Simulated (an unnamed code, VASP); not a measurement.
## Ca3TiN: VASP beside the unnamed code

```
CELL_PARAMETERS angstrom
7.05217 0.00000 0.00000
-3.52608 6.10736 0.00000
0.00000 0.00000 3.79234
ATOMIC_POSITIONS crystal
Ca 0.50000 0.00000 0.50000
Ca 0.00000 0.50000 0.50000
Ca 0.50000 0.50000 0.50000
Ti 0.00000 0.00000 0.50000
N 0.00000 0.00000 0.00000
```

Alike in both runs: task relaxation of cell and atoms; functional PBE; k mesh 6 × 6 × 10; occupations gaussian, width 0.1 eV; no spin polarisation.

|  | VASP | unnamed code |
| --- | --- | --- |
| version | VASP 6.6.1 | unnamed code |
| potentials or method | VASP PAW PBE potentials, release 64 (Ca_sv, Ti_sv, N) | scalar-relativistic, plane waves, PAW |
| plane-wave cutoff (eV) | 600 | 420 |
| valence electrons in the cell | 47 | 47 |

|  | VASP | unnamed code | unnamed code less VASP |
| --- | --- | --- | --- |
| gap on the k mesh at the Fermi level, each at its own relaxed structure (eV) | none | none | - |
| relaxed volume (Å³/atom) | 32.86 | 32.83 | -0.032 |
| relaxed length of the cell vector where the two differ most in proportion (Å) | 3.791 | 3.787 | -0.0032 |

A gap of «none» marks a metal or a gap that the smearing closes.

Time and hardware:

- unnamed code: 17 s of wall time on 1 thread of an AMD EPYC 9R45 (Zen 5), started by `dft run input.yaml --threads 1 --pin off --max-ram 2560MiB --backend cpu --events-out ev --progress --plain --runs-dir out`.

Each run was timed once on a host shared with other jobs, which can slow it. The unnamed code's time covers its whole relaxation, of 4 steps. The unnamed code was a development build. These times show the scale of the cost.
